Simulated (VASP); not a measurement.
# Sb (Pm-3m) in VASP: notebook

Sb is run at these levels: PBEsol; tasks: single point.

Everything below comes from runs of VASP 6.6.1. Logs are shortened: lines on timing, memory, paths and dates and some standing lists are left out, and cuts for length are marked.

### Step 1. The cell of the first run

The structure is cubic, space group Pm-3m (No. 221). The conventional cell has a = 2.346 Å, b = 2.346 Å, c = 2.346 Å, α = 90.00°, β = 90.00°, γ = 90.00°. Within 3.1 Å of Sb (site symmetry m-3m) lie 6 Sb at 2.35 Å.

This isn't the form of Sb at room conditions, which is rhombohedral.

### Step 2. Single point, PBEsol (12.91 Å³/atom)

Contents of INCAR:

```
SYSTEM = Sb
PREC = Accurate
ENCUT = 500
EDIFF = 1E-6
ISMEAR = -1
SIGMA = 0.05
LREAL = .False.
LASPH = .True.
NELM = 120
ALGO = Normal
ISIF = 2
LWAVE = .False.
LCHARG = .True.
GGA = PS
LELF = .True.
LVHAR = .True.
NBANDS = 8
GGA_COMPAT = .False.
```

Contents of KPOINTS:

```
Automatic mesh
0
Gamma
  14 14 14
  0 0 0
```

Contents of POSCAR:

```
Sb
1.0
    2.3461090364      0.0000000000      0.0000000000
    0.0000000000      2.3461090364      0.0000000000
    0.0000000000      0.0000000000      2.3461090364
Sb
1
Direct
    0.0000000000      0.0000000000      0.0000000000
```

Potentials or basis: VASP PAW PBE potentials, release 64 (Sb).

Started as:

```bash
> cat potpaw_PBE.64/Sb/POTCAR > POTCAR
> mpirun -np 1 vasp_std > vasp.out
```

OUTCAR:

```text
SYSTEM = Sb
   PREC = Accurate
   ENCUT = 500
   EDIFF = 1E-6
   ISMEAR = -1
   LREAL = .False.
   LASPH = .True.
   NELM = 120
   ISIF = 2
   GGA = PS

 ion  position               nearest neighbor table
   1  0.000  0.000  0.000-

  LATTYP: Found a simple cubic cell.
 ALAT       =     2.3461090364

  Lattice vectors:

 A1 = (   2.3461090364,   0.0000000000,   0.0000000000)
 A2 = (   0.0000000000,   2.3461090364,   0.0000000000)
 A3 = (   0.0000000000,   0.0000000000,   2.3461090364)

Analysis of symmetry for initial positions (statically):
=====================================================================
 Subroutine PRICEL returns:
 Original cell was already a primitive cell.

 Routine SETGRP: Setting up the symmetry group for a
 simple cubic supercell.

 Subroutine GETGRP returns: Found 48 space group operations
 (whereof 48 operations were pure point group operations)
 out of a pool of 48 trial point group operations.

The static configuration has the point symmetry O_h .

Analysis of symmetry for dynamics (positions and initial velocities):
=====================================================================
 Subroutine PRICEL returns:
 Original cell was already a primitive cell.

 Routine SETGRP: Setting up the symmetry group for a
 simple cubic supercell.

 Subroutine GETGRP returns: Found 48 space group operations
 (whereof 48 operations were pure point group operations)
 out of a pool of 48 trial point group operations.

The dynamic configuration has the point symmetry O_h .

 Subroutine INISYM returns: Found 48 space group operations
 (whereof 48 operations are pure point group operations),
 and found     1 'primitive' translations

----------------------------------------------------------------------------------------

                                     Primitive cell

  volume of cell :      12.9135

  direct lattice vectors                    reciprocal lattice vectors
     2.346109036  0.000000000  0.000000000     0.426237649  0.000000000  0.000000000
     0.000000000  2.346109036  0.000000000     0.000000000  0.426237649  0.000000000
     0.000000000  0.000000000  2.346109036     0.000000000  0.000000000  0.426237649

  length of vectors
     2.346109036  2.346109036  2.346109036     0.426237649  0.426237649  0.426237649

  position of ions in fractional coordinates (direct lattice)
     0.000000000  0.000000000  0.000000000

  ion indices of the primitive-cell ions
   primitive index   ion index
                 1           1

----------------------------------------------------------------------------------------

 KPOINTS: Automatic mesh

Automatic generation of k-mesh.
 Grid dimensions read from file:
 generate k-points for:   14   14   14

 Generating k-lattice:

  Cartesian coordinates                     Fractional coordinates (reciprocal lattice)
     0.030445546  0.000000000  0.000000000     0.071428571  0.000000000  0.000000000
     0.000000000  0.030445546  0.000000000     0.000000000  0.071428571  0.000000000
     0.000000000  0.000000000  0.030445546     0.000000000  0.000000000  0.071428571

  Length of vectors
     0.030445546  0.030445546  0.030445546

  Shift w.r.t. Gamma in fractional coordinates (k-lattice)
     0.000000000  0.000000000  0.000000000

 Subroutine IBZKPT returns following result:
 ===========================================

 Found    120 irreducible k-points:

 Following reciprocal coordinates:
            Coordinates               Weight
  0.000000  0.000000  0.000000      1.000000
  0.071429  0.000000  0.000000      6.000000
  0.142857  0.000000  0.000000      6.000000
  0.214286  0.000000  0.000000      6.000000
  0.285714  0.000000  0.000000      6.000000
  0.357143  0.000000  0.000000      6.000000
[... 16 lines left out ...]
  0.285714  0.214286  0.000000     24.000000
  0.357143  0.214286  0.000000     24.000000
 [... further k-points ...]
   k-points           NKPTS =    120   k-points in BZ     NKDIM =    120   number of bands    NBANDS=      8
   number of dos      NEDOS =    301   number of ions     NIONS =      1
   total plane-waves  NPLWV =   5832
   dimension x,y,z NGX =    18 NGY =   18 NGZ =   18
   dimension x,y,z NGXF=    36 NGYF=   36 NGZF=   36
   ions per type =               1
   NGX,Y,Z   is equivalent  to a cutoff of  12.75, 12.75, 12.75 a.u.
   NGXF,Y,Z  is equivalent  to a cutoff of  25.51, 25.51, 25.51 a.u.
 SYSTEM =  Sb
   PREC   = accura    normal or accurate (medium, high low for compatibility)
   ISTART =      0    job   : 0-new  1-cont  2-samecut
   ICHARG =      2    charge: 1-file 2-atom 10-const
   ISPIN  =      1    spin polarized calculation?
   LNONCOLLINEAR =      F non collinear calculations
   LSORBIT =      F    spin-orbit coupling
   LASPH  =      T    aspherical Exc in radial PAW
   ENCUT  =  500.0 eV  36.75 Ry    6.06 a.u.   4.28  4.28  4.28*2*pi/ulx,y,z
   NELM   =    120;   NELMIN=  2; NELMDL= -5     # of ELM steps
   EDIFF  = 0.1E-05   stopping-criterion for ELM
   LREAL  =      F    real-space projection
   EDIFFG = 0.1E-04   stopping-criterion for IOM
   NSW    =      0    number of steps for IOM
   IBRION =     -1    ionic relax: 0-MD 1-quasi-New 2-CG
   NFREE  =      0    steps in history (QN), initial steepest desc. (CG)
   ISIF   =      2    stress and relaxation
   ISYM   =      2    0-nonsym 1-usesym 2-fastsym
   POTIM  = 0.5000    time-step for ionic-motion
   TEBEG  =    0.0;   TEEND  =   0.0 temperature during run
   PSTRESS=    0.0 pullay stress
   NELECT =       5.0000    total number of electrons
   NUPDOWN=      -1.0000    fix difference up-down
   EMIN   =  10.00;   EMAX   =-10.00  energy-range for DOS
   EFERMI =   0.00;   METHOD = LEGACY
   ISMEAR =    -1;   SIGMA  =   0.05  broadening in eV -4-tet -1-fermi 0-gaus
   EFERMI_NEDOS =   21; number of points for ismear=-14 and -15
   IALGO  =     38    algorithm
   IMIX   =      4    mixing-type and parameters
     AMIX     =   0.40;   BMIX     =  1.00
     AMIX_MAG =   1.60;   BMIX_MAG =  1.00
  volume/ion in A,a.u.               =      12.91        87.14
  Fermi-wavevector in a.u.,A,eV,Ry     =   1.193209  2.254839 19.371274  1.423749
  Thomas-Fermi vector in A             =   2.329229
   LORBIT       =      0    0 simple, 1 ext, 2 COOP (PROOUT), +10 PAW based schemes
   GGA     = PS    functional components
   LHFCALC =     F    Hartree Fock is set to
   AEXX    =    0.0000 exact exchange contribution
   IVDW    =     0    specifies the selected vdW correction
   LEPSILON=     F    determine dielectric tensor
   LRPA    =     F    only Hartree local field effects (RPA)
 non-spin polarized calculation
  energy-cutoff  :      500.00
  volume of cell :       12.91
 maximum number of plane-waves:       341
 NGX is ok and might be reduce to    18

 number of electron       5.0000000 magnetization

 Free energy of the ion-electron system (eV)
  ---------------------------------------------------
  ext. energy  EPLUGINS =         0.00000000
  ---------------------------------------------------
  free energy    TOTEN  =         3.02762217 eV

  energy without entropy =        3.03098945  energy(sigma->0) =        3.02930581

 E-fermi :  22.7875     XC(G=0): -13.7145

 val. band max:       22.7480567086   @ k =   0.4286   0.2857   0.1429
 cond. band min:      22.8071911135   @ k =   0.2857   0.2143   0.2143
 fundamental gap:      0.0591344049
 Fermi energy:        22.7874758583

 k-point     1 :       0.0000    0.0000    0.0000
  band No.  band energies     occupation
      1       0.2544      2.00000
      2      27.7066      0.00000
      3      27.7066      0.00000
      4      27.7066      0.00000
      5      31.4304      0.00000
      6      31.4304      0.00000
      7      36.9719      0.00000
      8      44.4773      0.00000

 k-point     2 :       0.0714    0.0000    0.0000
  band No.  band energies     occupation
      1       0.4104      2.00000
      2      25.9389      0.00000
      3      27.9056      0.00000
      4      27.9056      0.00000
      5      31.4545      0.00000
      6      32.4823      0.00000
      7      37.7160      0.00000
      8      43.6210      0.00000

 k-point     3 :       0.1429    0.0000    0.0000
  band No.  band energies     occupation
      1       0.8806      2.00000
      2      22.9074      0.16655
      3      28.4869      0.00000
      4      28.4869      0.00000
      5      31.5285      0.00000
      6      33.4558      0.00000
      7      39.7987      0.00000
      8      41.6761      0.00000

 k-point     4 :       0.2143    0.0000    0.0000
  band No.  band energies     occupation
      1       1.6716      2.00000
      2      19.7094      2.00000
      3      29.4039      0.00000
      4      29.4039      0.00000
      5      31.6562      0.00000
      6      33.9078      0.00000
      7      39.5720      0.00000
      8      41.2770      0.00000

 k-point     5 :       0.2857    0.0000    0.0000
  band No.  band energies     occupation
      1       2.7922      2.00000
      2      16.5616      2.00000
      3      30.5836      0.00000
      4      30.5836      0.00000
      5      31.8419      0.00000
      6      34.1541      0.00000
      7      37.8113      0.00000
      8      40.0361      0.00000
[... 177 lines left out ...]
 k-point    22 :       0.2143    0.2143    0.0000
  band No.  band energies     occupation
      1       3.0806      2.00000
      2      20.2070      2.00000
      3      22.0694      2.00000
      4      31.0834      0.00000
      5      33.0924      0.00000
      6      34.9611      0.00000
      7      38.4899      0.00000
      8      40.9845      0.00000

 k-point    23 :       0.2857    0.2143    0.0000
  band No.  band energies     occupation
      1       4.1904      2.00000
      2      17.7207      2.00000
      3      22.4847      1.99532
      4      32.2423      0.00000
      5      32.8831      0.00000
      6      33.4495      0.00000
      7      38.8442      0.00000
      8      40.3756      0.00000

 k-point    24 :       0.3571    0.2143    0.0000
  band No.  band energies     occupation
      1       5.6298      2.00000
      2      14.8430      2.00000
      3      23.6822      0.00000
      4      30.8147      0.00000
      5      33.5671      0.00000
      6      33.8639      0.00000
      7      38.2558      0.00000
      8      39.3884      0.00000

 [... further k-points ...]

------------------------ aborting loop because EDIFF is reached ----------------------------------------

  FORCE on cell =-STRESS in cart. coord.  units (eV):
  Direction    XX          YY          ZZ          XY          YZ          ZX
  --------------------------------------------------------------------------------------
  -------------------------------------------------------------------------------------
  Total       25.7720804     25.7720804     25.7720804      0.0000000     -0.0000000     -0.0000000
  in kB     3197.5362919   3197.5362919   3197.5362919      0.0000000     -0.0000000     -0.0000000
  external PRESSURE =    3197.5362919 kB  Pullay stress =       0.0000000 kB

 VOLUME and BASIS-vectors are now :
 -----------------------------------------------------------------------------
  energy-cutoff  :      500.00
  volume of cell :       12.91
      direct lattice vectors                 reciprocal lattice vectors
     2.346109036  0.000000000  0.000000000     0.426237649  0.000000000  0.000000000
     0.000000000  2.346109036  0.000000000     0.000000000  0.426237649  0.000000000
     0.000000000  0.000000000  2.346109036     0.000000000  0.000000000  0.426237649

 POSITION                                       TOTAL-FORCE (eV/Angst)
 -----------------------------------------------------------------------------------
      0.00000      0.00000      0.00000         0.000000      0.000000      0.000000
 -----------------------------------------------------------------------------------
    total drift:                               -0.000000      0.000000      0.000000

  FREE ENERGIE OF THE ION-ELECTRON SYSTEM (eV)
  ---------------------------------------------------
  free  energy   TOTEN  =         3.0276221685 eV

  energy  without entropy=        3.0309894490  energy(sigma->0) =        3.02930581
```

Wall time 17 s (1 thread of Intel Xeon 8259CL, shared host); peak memory 0.12 GiB.

What came out:

* Free energy: 3.0276 eV
* Pressure: 319.8 GPa
* Band gap on the k mesh: zero (an odd number of electrons rules out a gap without spin polarisation)

Caveat: the cell stands under pressure; the PAW data sets were made with another functional, which shifts forces and pressure a little; spin-orbit coupling is left out, which moves the levels of the heavy elements; an odd number of electrons without spin polarisation forces a metal; a magnetic or distorted state may lie lower.

### Step 3. Single point, PBEsol (12.91 Å³/atom)

Contents of INCAR:

```
  PREC = Accurate
  ENCUT = 500
  EDIFF = 1E-6
  ISMEAR = -1
  SIGMA = 0.05
  LREAL = F
  LASPH = T
  NELM = 120
  ALGO = Normal
  ISIF = 2
  LWAVE = F
  LCHARG = F
  GGA = PS
  NBANDS = 8
  GGA_COMPAT = F
```

Contents of KPOINTS:

```
Automatic mesh
0
Gamma
  14 14 14
```

POSCAR is that of step 2.

Potentials or basis: VASP PAW PBE potentials, release 64 (Sb).

Started as:

```bash
> cat potpaw_PBE.64/Sb/POTCAR > POTCAR
> mpirun -np 1 vasp_std > vasp.out
```

Wall time 17 s (1 thread of Intel Xeon 8259CL, shared host); peak memory 0.12 GiB.

The run converged. Its results:

| Quantity | Value |
| --- | --- |
| Free energy | 3.0276 eV |
| Pressure | 319.8 GPa |
| Band gap on the k mesh | zero (an odd number of electrons rules out a gap without spin polarisation) |

Levels at points of the mesh, in eV from the Fermi level:
```csv
k point,band 1,band 2,band 3,band 4,band 5
"(0.00, 0.00, 0.00)",-22.53,4.92,4.92,4.92,8.64
"(0.50, 0.00, 0.00)",-15.07,-13.98,9.66,11.20,11.20
"(0.50, 0.50, 0.00)",-8.84,-8.84,-6.44,-1.77,14.38
"(0.50, 0.50, 0.50)",-3.52,-3.52,-3.52,2.23,3.73
```

Caveat: the cell stands under pressure; the PAW data sets were made with another functional, which shifts forces and pressure a little; spin-orbit coupling is left out, which moves the levels of the heavy elements; an odd number of electrons without spin polarisation forces a metal; a magnetic or distorted state may lie lower.

### Step 4. Single point, PBEsol (14.92 Å³/atom)

This run uses another cell than the first one, of 14.92 Å³/atom.

Contents of INCAR:

```
PREC = Accurate
ENCUT = 500
EDIFF = 1E-6
ISMEAR = -1
SIGMA = 0.05
LREAL = F
LASPH = T
NELM = 120
ALGO = Normal
ISIF = 2
LWAVE = F
LCHARG = T
GGA = PS
LELF = T
LVHAR = T
NBANDS = 8
GGA_COMPAT = F
```

KPOINTS is that of step 3.

Contents of POSCAR:

```
Sb
1.0
    2.4619456936      0.0000000000      0.0000000000
    0.0000000000      2.4619456936      0.0000000000
    0.0000000000      0.0000000000      2.4619456936
Sb
1
Direct
    0.0000000000      0.0000000000      0.0000000000
```

Started as:

```bash
> cat potpaw_PBE.64/Sb/POTCAR > POTCAR
> mpirun -np 1 vasp_std > vasp.out
```

Wall time 18 s (1 thread of Intel Xeon 8259CL, shared host); peak memory 0.13 GiB.

The run converged. Its results:

| Quantity | Value |
| --- | --- |
| Free energy | -0.0874 eV |
| Pressure | 189.6 GPa |
| Band gap on the k mesh | zero (an odd number of electrons rules out a gap without spin polarisation) |

Levels at points of the mesh, in eV from the Fermi level:
| k point | band 1 | band 2 | band 3 | band 4 | band 5 | band 6 | band 7 |
| --- | --- | --- | --- | --- | --- | --- | --- |
| (0.00, 0.00, 0.00) | -20.26 | 4.70 | 4.70 | 4.70 | 8.16 | 8.16 | 12.97 |
| (0.50, 0.00, 0.00) | -14.06 | -12.19 | 10.07 | 10.07 | 10.33 | 11.63 | 11.67 |
| (0.50, 0.50, 0.00) | -7.75 | -7.75 | -6.92 | -1.12 | 14.40 | 14.40 | 16.25 |
| (0.50, 0.50, 0.50) | -3.26 | -3.26 | -3.26 | 2.46 | 3.43 | 3.77 | 3.77 |

Caveat: the cell stands under pressure; the PAW data sets were made with another functional, which shifts forces and pressure a little; spin-orbit coupling is left out, which moves the levels of the heavy elements; an odd number of electrons without spin polarisation forces a metal; a magnetic or distorted state may lie lower.

### Step 5. Single point, PBEsol (19.51 Å³/atom)

This run uses another cell than the first one, of 19.51 Å³/atom.

Changes to INCAR since step 4:

```diff
@@ -11,6 +11,4 @@
 LWAVE = F
-LCHARG = T
+LCHARG = F
 GGA = PS
-LELF = T
-LVHAR = T
 NBANDS = 8
```

Contents of KPOINTS:

```
regular mesh
0
Gamma
  14 14 14
```

Contents of POSCAR:

```
Sb
1.0
    2.6922392938      0.0000000000      0.0000000000
    0.0000000000      2.6922392938      0.0000000000
    0.0000000000      0.0000000000      2.6922392938
Sb
1
Direct
    0.0000000000      0.0000000000      0.0000000000
```

Started as:

```bash
> cat potpaw_PBE.64/Sb/POTCAR > POTCAR
> mpirun -np 1 vasp_std > vasp.out
```

Run time: 20 s. Hardware: 1 thread of Intel Xeon 8259CL, shared host; peak memory 0.13 GiB.

Results (log left out):

| Property | Result |
| --- | --- |
| Free energy | -3.3317 eV |
| Pressure | 60.5 GPa |
| Band gap on the k mesh | zero (an odd number of electrons rules out a gap without spin polarisation) |

Levels at points of the mesh, in eV from the Fermi level:
```
           k point  band 1  band 2  band 3  band 4  band 5  band 6  band 7
(0.00, 0.00, 0.00)  -16.61    4.23    4.23    4.23    7.52    7.52   10.95
(0.50, 0.00, 0.00)  -12.22   -9.21    8.05    8.05   10.51   11.14   11.40
(0.50, 0.50, 0.00)   -7.28   -5.88   -5.88    0.23   12.68   14.19   14.19
(0.50, 0.50, 0.50)   -2.60   -2.60   -2.60   -1.13    4.11    4.11    4.11
```

Caveat: the cell stands under pressure; the PAW data sets were made with another functional, which shifts forces and pressure a little; spin-orbit coupling is left out, which moves the levels of the heavy elements; an odd number of electrons without spin polarisation forces a metal; a magnetic or distorted state may lie lower.

(Part 1 of 2 ends here.)

The gap in the log of VASP goes by the Fermi energy; the results here count the filled bands.